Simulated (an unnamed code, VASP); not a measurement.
# TaC in VASP and in the unnamed code

```xyz
2
Lattice="0.0000 2.2230 2.2230 2.2230 0.0000 2.2230 2.2230 2.2230 0.0000" Properties=species:S:1:pos:R:3 pbc="T T T"
Ta    0.0000    0.0000    0.0000
C     2.2230    2.2230    2.2230
```

Alike in both runs: task single point; functional PBE; k mesh 6 × 6 × 6; occupations fermi-dirac, width 0.03 eV; no spin polarisation.

|  | VASP | unnamed code |
| --- | --- | --- |
| version | VASP 6.6.1 | unnamed code |
| potentials or method | VASP PAW PBE potentials, release 64 (Ta_pv, C), cutoff 600 eV | all-electron LAPW, scalar-relativistic |

|  | VASP | unnamed code | unnamed code less VASP |
| --- | --- | --- | --- |
| gap on the k mesh at the Fermi level (eV) | none | none | - |
| pressure (GPa) | 7.1 | 6.4 | -0.72 |

A gap of «none» marks a metal or a gap that the smearing closes. The unnamed code ran all-electron here, and VASP with PAW potentials.

The k mesh is coarse, so the values compare programs but aren't converged. Spin-orbit coupling is off throughout. Noted on the unnamed code's run: the k mesh is thin for a metal, which can move the energy by tens of meV per atom.

Time and hardware:

|  | VASP | unnamed code |
| --- | --- | --- |
| wall time | not given | 4.3 s |
| run on | 1 core | 1 thread |
| processor | AMD EPYC 7R43 (Zen 3) | Arm Neoverse V1 |
| launch command | `mpirun -np 1 vasp_std > vasp.out` | `dft run input.yaml --threads 1 --pin off --max-ram 3072MiB --backend cpu --events-out ev --progress --plain --runs-dir out` |

Each time is that of a single run on a host shared with other jobs, which can slow it. A run may also have computed things that aren't shown. The unnamed code was a development build. These times show the scale of the cost.
